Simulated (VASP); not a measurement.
# AlN (Fm-3m) in VASP: single point with PBE

Aim: the single point of AlN with PBE.

Everything below comes from runs of VASP 6.6.1. Logs are shortened: lines on timing, memory, paths and dates and some standing lists are left out, and cuts for length are marked.

**1. The cell of the first run**

The structure is cubic, space group Fm-3m (No. 225). The conventional cell has a = 4.071 Å, b = 4.071 Å, c = 4.071 Å, α = 90.00°, β = 90.00°, γ = 90.00°. Within 2.7 Å of Al (site symmetry m-3m) lie 6 N at 2.04 Å. N (site symmetry m-3m) has 6 Al at 2.04 Å within 2.7 Å.

**2. Single point, PBE**

POSCAR

```
AlN
1.0
    0.0000000000      2.0353084015      2.0353084015
    2.0353084015      0.0000000000      2.0353084015
    2.0353084015      2.0353084015      0.0000000000
Al N
1 1
Direct
    0.0000000000      0.0000000000      0.0000000000
    0.5000000000      0.5000000000      0.5000000000
```

INCAR.step1

```
SYSTEM = AlN
PREC = Accurate
ENCUT = 520
EDIFF = 1E-7
ISMEAR = 0
SIGMA = 0.02
LREAL = .False.
LASPH = .True.
NELM = 60
ALGO = Normal
ISIF = 2
LWAVE = .False.
LCHARG = .True.
GGA = PE
NBANDS = 11
```

KPOINTS.step1

```
regular mesh
0
Gamma
  10 10 10
  0 0 0
```

INCAR.step2

```
SYSTEM = AlN
PREC = Accurate
ENCUT = 520
EDIFF = 1E-7
ISMEAR = -5
SIGMA = 0.02
LREAL = .False.
LASPH = .True.
NELM = 60
ALGO = Normal
ISIF = 2
LWAVE = .False.
LCHARG = .False.
GGA = PE
LORBIT = 11
NBANDS = 11
NEDOS = 1001
ICHARG = 11
```

KPOINTS.step2

```
regular mesh
0
Gamma
  15 15 15
  0 0 0
```

Potentials or basis: VASP PAW PBE potentials, release 64 (Al, N).

On the command line:

```sh
cat potpaw_PBE.64/Al/POTCAR potpaw_PBE.64/N/POTCAR > POTCAR
cp INCAR.step1 INCAR
cp KPOINTS.step1 KPOINTS
mpirun -np 1 vasp_std > vasp.out
cp INCAR.step2 INCAR
cp KPOINTS.step2 KPOINTS
mpirun -np 1 vasp_std > vasp.out
```

OUTCAR:

```text
SYSTEM = AlN
   PREC = Accurate
   ENCUT = 520
   EDIFF = 1E-7
   ISMEAR = -5
   LREAL = .False.
   LASPH = .True.
   NELM = 60
   ISIF = 2
   GGA = PE
   LORBIT = 11
   ICHARG = 11

 ion  position               nearest neighbor table
   1  0.000  0.000  0.000-   2 2.04   2 2.04   2 2.04   2 2.04   2 2.04   2 2.04
   2  0.500  0.500  0.500-   1 2.04   1 2.04   1 2.04   1 2.04   1 2.04   1 2.04

  LATTYP: Found a face centered cubic cell.
 ALAT       =     4.0706168030

  Lattice vectors:

 A1 = (   0.0000000000,   2.0353084015,   2.0353084015)
 A2 = (   2.0353084015,   0.0000000000,   2.0353084015)
 A3 = (   2.0353084015,   2.0353084015,   0.0000000000)

Analysis of symmetry for initial positions (statically):
=====================================================================
 Subroutine PRICEL returns:
 Original cell was already a primitive cell.

 Routine SETGRP: Setting up the symmetry group for a
 face centered cubic supercell.

 Subroutine GETGRP returns: Found 48 space group operations
 (whereof 48 operations were pure point group operations)
 out of a pool of 48 trial point group operations.

The static configuration has the point symmetry O_h .

Analysis of symmetry for dynamics (positions and initial velocities):
=====================================================================
 Subroutine PRICEL returns:
 Original cell was already a primitive cell.

 Routine SETGRP: Setting up the symmetry group for a
 face centered cubic supercell.

 Subroutine GETGRP returns: Found 48 space group operations
 (whereof 48 operations were pure point group operations)
 out of a pool of 48 trial point group operations.

The dynamic configuration has the point symmetry O_h .

 Subroutine INISYM returns: Found 48 space group operations
 (whereof 48 operations are pure point group operations),
 and found     1 'primitive' translations

----------------------------------------------------------------------------------------

                                     Primitive cell

  volume of cell :      16.8624

  direct lattice vectors                    reciprocal lattice vectors
     0.000000000  2.035308402  2.035308402    -0.245663016  0.245663016  0.245663016
     2.035308402  0.000000000  2.035308402     0.245663016 -0.245663016  0.245663016
     2.035308402  2.035308402  0.000000000     0.245663016  0.245663016 -0.245663016

  length of vectors
     2.878360745  2.878360745  2.878360745     0.425500825  0.425500825  0.425500825

  position of ions in fractional coordinates (direct lattice)
     0.000000000  0.000000000  0.000000000
     0.500000000  0.500000000  0.500000000

  ion indices of the primitive-cell ions
   primitive index   ion index
                 1           1
                 2           2

----------------------------------------------------------------------------------------

 KPOINTS: regular mesh

Automatic generation of k-mesh.
 Grid dimensions read from file:
 generate k-points for:   15   15   15

 Generating k-lattice:

  Cartesian coordinates                     Fractional coordinates (reciprocal lattice)
    -0.016377534  0.016377534  0.016377534     0.066666667  0.000000000  0.000000000
     0.016377534 -0.016377534  0.016377534     0.000000000  0.066666667  0.000000000
     0.016377534  0.016377534 -0.016377534     0.000000000  0.000000000  0.066666667

  Length of vectors
     0.028366722  0.028366722  0.028366722

  Shift w.r.t. Gamma in fractional coordinates (k-lattice)
     0.000000000  0.000000000  0.000000000

 TETIRR: Found    484 inequivalent tetrahedra from    20250

 Subroutine IBZKPT returns following result:
 ===========================================

 Found    120 irreducible k-points:

 Following reciprocal coordinates:
            Coordinates               Weight
  0.000000  0.000000  0.000000      1.000000
  0.066667  0.000000  0.000000      8.000000
  0.133333  0.000000  0.000000      8.000000
  0.200000  0.000000  0.000000      8.000000
  0.266667  0.000000  0.000000      8.000000
  0.333333  0.000000  0.000000      8.000000
[... 16 lines left out ...]
  0.133333  0.133333  0.000000      6.000000
  0.200000  0.133333  0.000000     24.000000
 [... further k-points ...]
   k-points           NKPTS =    120   k-points in BZ     NKDIM =    120   number of bands    NBANDS=     11
   number of dos      NEDOS =   1001   number of ions     NIONS =      2
   total plane-waves  NPLWV =  13824
   dimension x,y,z NGX =    24 NGY =   24 NGZ =   24
   dimension x,y,z NGXF=    48 NGYF=   48 NGZF=   48
   ions per type =               1   1
   NGX,Y,Z   is equivalent  to a cutoff of  13.86, 13.86, 13.86 a.u.
   NGXF,Y,Z  is equivalent  to a cutoff of  27.72, 27.72, 27.72 a.u.
 SYSTEM =  AlN
   PREC   = accura    normal or accurate (medium, high low for compatibility)
   ISTART =      0    job   : 0-new  1-cont  2-samecut
   ICHARG =     11    charge: 1-file 2-atom 10-const
   ISPIN  =      1    spin polarized calculation?
   LNONCOLLINEAR =      F non collinear calculations
   LSORBIT =      F    spin-orbit coupling
   LASPH  =      T    aspherical Exc in radial PAW
   ENCUT  =  520.0 eV  38.22 Ry    6.18 a.u.   5.35  5.35  5.35*2*pi/ulx,y,z
   NELM   =     60;   NELMIN=  2; NELMDL=  0     # of ELM steps
   EDIFF  = 0.1E-06   stopping-criterion for ELM
   LREAL  =      F    real-space projection
   EDIFFG = 0.1E-05   stopping-criterion for IOM
   NSW    =      0    number of steps for IOM
   IBRION =     -1    ionic relax: 0-MD 1-quasi-New 2-CG
   NFREE  =      0    steps in history (QN), initial steepest desc. (CG)
   ISIF   =      2    stress and relaxation
   ISYM   =      2    0-nonsym 1-usesym 2-fastsym
   POTIM  = 0.5000    time-step for ionic-motion
   TEBEG  =    0.0;   TEEND  =   0.0 temperature during run
   PSTRESS=    0.0 pullay stress
   NELECT =       8.0000    total number of electrons
   NUPDOWN=      -1.0000    fix difference up-down
   EMIN   =  10.00;   EMAX   =-10.00  energy-range for DOS
   EFERMI =   0.00;   METHOD = LEGACY
   ISMEAR =    -5;   SIGMA  =   0.02  broadening in eV -4-tet -1-fermi 0-gaus
   EFERMI_NEDOS =   21; number of points for ismear=-14 and -15
   IALGO  =     38    algorithm
   IMIX   =      4    mixing-type and parameters
     AMIX     =   0.40;   BMIX     =  1.00
     AMIX_MAG =   1.60;   BMIX_MAG =  1.00
  volume/ion in A,a.u.               =       8.43        56.90
  Fermi-wavevector in a.u.,A,eV,Ry     =   1.276825  2.412849 22.181323  1.630281
  Thomas-Fermi vector in A             =   2.409459
   LORBIT       =     11    0 simple, 1 ext, 2 COOP (PROOUT), +10 PAW based schemes
   GGA     = PE    functional components
   LHFCALC =     F    Hartree Fock is set to
   AEXX    =    0.0000 exact exchange contribution
   IVDW    =     0    specifies the selected vdW correction
   LEPSILON=     F    determine dielectric tensor
   LRPA    =     F    only Hartree local field effects (RPA)
 non-spin polarized calculation
 Fermi weights with tetrahedron method with Bloechl corrections
  energy-cutoff  :      520.00
  volume of cell :       16.86
 maximum number of plane-waves:       467
 NGX is ok and might be reduce to    24

 number of electron       8.0000000 magnetization

 Free energy of the ion-electron system (eV)
  ---------------------------------------------------
  ext. energy  EPLUGINS =         0.00000000
  ---------------------------------------------------
  free energy    TOTEN  =       -14.54594349 eV

  energy without entropy =      -14.54594349  energy(sigma->0) =      -14.54594349

 E-fermi :   9.7437     XC(G=0): -12.1910

 val. band max:        9.7029449938   @ k =   0.0000   0.0000   0.0000
 cond. band min:      14.1854214654   @ k =   0.4667   0.4667   0.0000
 fundamental gap:      4.4824764716
 Fermi energy:         9.7436945300

 k-point     1 :       0.0000    0.0000    0.0000
  band No.  band energies     occupation
      1      -7.6672      2.00000
      2       9.7029      2.00000
      3       9.7029      2.00000
      4       9.7029      2.00000
      5      15.0928      0.00000
      6      21.8047      0.00000
      7      21.8047      0.00000
      8      21.8047      0.00000
      9      26.8912      0.00000
     10      27.3439      0.00000
     11      27.3471      0.00000

 k-point     2 :       0.0667    0.0000    0.0000
  band No.  band energies     occupation
      1      -7.5775      2.00000
      2       9.2159      2.00000
      3       9.6490      2.00000
      4       9.6490      2.00000
      5      15.4186      0.00000
      6      21.3071      0.00000
      7      21.9448      0.00000
      8      21.9448      0.00000
      9      26.2772      0.00000
     10      26.2772      0.00000
     11      27.5920      0.00000

 k-point     3 :       0.1333    0.0000    0.0000
  band No.  band energies     occupation
      1      -7.3117      2.00000
      2       8.0403      2.00000
      3       9.5021      2.00000
      4       9.5021      2.00000
      5      16.0513      0.00000
      6      20.5572      0.00000
      7      22.2358      0.00000
      8      22.2358      0.00000
      9      25.2882      0.00000
     10      25.2882      0.00000
     11      27.5129      0.00000

 k-point     4 :       0.2000    0.0000    0.0000
  band No.  band energies     occupation
      1      -6.8813      2.00000
      2       6.5671      2.00000
      3       9.2991      2.00000
      4       9.2991      2.00000
      5      16.4288      0.00000
      6      20.3489      0.00000
      7      22.2202      0.00000
      8      22.2202      0.00000
      9      25.1587      0.00000
     10      25.1587      0.00000
     11      26.9926      0.00000

 k-point     5 :       0.2667    0.0000    0.0000
  band No.  band energies     occupation
      1      -6.3108      2.00000
      2       5.0250      2.00000
      3       9.0828      2.00000
      4       9.0828      2.00000
      5      16.3509      0.00000
      6      20.8315      0.00000
      7      21.7370      0.00000
      8      21.7370      0.00000
      9      26.0136      0.00000
     10      26.0136      0.00000
     11      26.4359      0.00000
[... 211 lines left out ...]
 k-point    21 :      -0.1333    0.0667    0.0000
  band No.  band energies     occupation
      1      -7.1085      2.00000
      2       7.4738      2.00000
      3       9.0232      2.00000
      4       9.5433      2.00000
      5      16.4720      0.00000
      6      20.1068      0.00000
      7      22.3050      0.00000
      8      22.4395      0.00000
      9      24.0161      0.00000
     10      25.9362      0.00000
     11      28.0452      0.00000

 k-point    22 :      -0.0667    0.0667    0.0000
  band No.  band energies     occupation
      1      -7.4291      2.00000
      2       8.6310      2.00000
      3       9.3536      2.00000
      4       9.6510      2.00000
      5      15.8595      0.00000
      6      20.6952      0.00000
      7      22.1201      0.00000
      8      22.2268      0.00000
      9      24.9211      0.00000
     10      26.1906      0.00000
     11      28.1505      0.00000

 k-point    23 :       0.1333    0.1333    0.0000
  band No.  band energies     occupation
      1      -7.1946      2.00000
      2       8.1833      2.00000
      3       9.1014      2.00000
      4       9.1014      2.00000
      5      16.5136      0.00000
      6      19.5275      0.00000
      7      22.7850      0.00000
      8      22.7850      0.00000
      9      22.8226      0.00000
     10      27.9074      0.00000
     11      29.2782      0.00000

 k-point    24 :       0.2000    0.1333    0.0000
  band No.  band energies     occupation
      1      -6.8794      2.00000
      2       7.2463      2.00000
      3       8.8356      2.00000
      4       8.8935      2.00000
      5      17.0422      0.00000
      6      18.9428      0.00000
      7      21.6739      0.00000
      8      23.1309      0.00000
      9      23.4566      0.00000
     10      27.6521      0.00000
     11      29.3255      0.00000

 [... further k-points ...]
[... 5 lines left out ...]
  --------------------------------------------------------------------------------------
  -------------------------------------------------------------------------------------
  Total       -0.0301152     -0.0301152     -0.0301152      0.0000000     -0.0000000      0.0000000
  in kB       -2.8613777     -2.8613777     -2.8613777      0.0000000     -0.0000000      0.0000000
  external PRESSURE =      -2.8613777 kB  Pullay stress =       0.0000000 kB

 VOLUME and BASIS-vectors are now :
 -----------------------------------------------------------------------------
  energy-cutoff  :      520.00
  volume of cell :       16.86
      direct lattice vectors                 reciprocal lattice vectors
     0.000000000  2.035308402  2.035308402    -0.245663016  0.245663016  0.245663016
     2.035308402  0.000000000  2.035308402     0.245663016 -0.245663016  0.245663016
     2.035308402  2.035308402  0.000000000     0.245663016  0.245663016 -0.245663016

 POSITION                                       TOTAL-FORCE (eV/Angst)
 -----------------------------------------------------------------------------------
      0.00000      0.00000      0.00000         0.000000     -0.000000     -0.000000
      2.03531      2.03531      2.03531        -0.000000      0.000000      0.000000
 -----------------------------------------------------------------------------------
    total drift:                               -0.000000     -0.000000      0.000000

  FREE ENERGIE OF THE ION-ELECTRON SYSTEM (eV)
  ---------------------------------------------------
  free  energy   TOTEN  =       -14.5459434917 eV

  energy  without entropy=      -14.5459434917  energy(sigma->0) =      -14.54594349

 total charge

# of ion       s       p       d       tot
------------------------------------------
    1        0.315   0.395   0.000   0.709
    2        1.219   2.638   0.000   3.857
--------------------------------------------------
tot          1.534   3.032   0.000   4.566
```

It took 22 s on 1 thread of Intel Xeon Platinum 8488C (Sapphire Rapids), shared host; peak memory 0.14 GiB.

Results:

- Valence electrons inside the program's atomic spheres: Al 0.71; N 3.86
